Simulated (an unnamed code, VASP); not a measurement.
Two plane-wave programs on Au2S3

```xyz
5
Lattice="3.7742 0.0000 0.0000 -1.8871 3.2686 0.0000 0.0000 0.0000 8.4155" Properties=species:S:1:pos:R:3 pbc="T T T"
S     1.8871    1.0895    2.6558
S     0.0000    2.1790    5.7597
S     0.0000    0.0000    0.0000
Au    1.8871    1.0895    6.8623
Au    0.0000    2.1790    1.5532
```

Change from the starting cell: species swapped into the Tm2O3 type (P-3m1, No. 164).

Alike in both runs: functional PBE; k mesh 3 × 3 × 2; occupations gaussian, width 0.15 eV; no spin polarisation.

The unnamed code relaxed the structure, and its values are those at the end. VASP's run is a single point on that final structure, the one shown.

|  | VASP | unnamed code |
| --- | --- | --- |
| version | VASP 6.6.1 | unnamed code |
| potentials or method | VASP PAW PBE potentials, release 64 (S, Au), cutoff 500 eV | scalar-relativistic, plane waves, PAW |
| valence electrons in the cell | 40 | 56 |

|  | VASP | unnamed code | unnamed code less VASP |
| --- | --- | --- | --- |
| gap on the k mesh at the Fermi level (eV) | none | none | - |
| pressure (GPa) | -0.2 | 0.1 | +0.29 |
| rms of the force components (eV/Å) | 0.023 | 0.014 | -0.0090 |

A gap of «none» marks a metal or a gap that the smearing closes. The functional is the same, so the differences come from potentials, cutoffs and numerics. VASP's potentials hold 40 valence electrons a cell and the unnamed code's 56, so a difference there can come from the potentials and not from the codes.

The k mesh is coarse, so the values compare programs but aren't converged. Neither program's run includes spin-orbit coupling.

Run times:

- unnamed code: 19 s of wall time on 1 thread of an Arm Neoverse V1, started by `dft run input.yaml --threads 1 --pin off --max-ram 2560MiB --backend cpu --events-out ev --progress --plain --runs-dir out`.

Each run was timed once on a host shared with other jobs, which can slow it. The unnamed code's time covers its whole relaxation, of 13 steps. The unnamed code was a development build. These times show the scale of the cost.
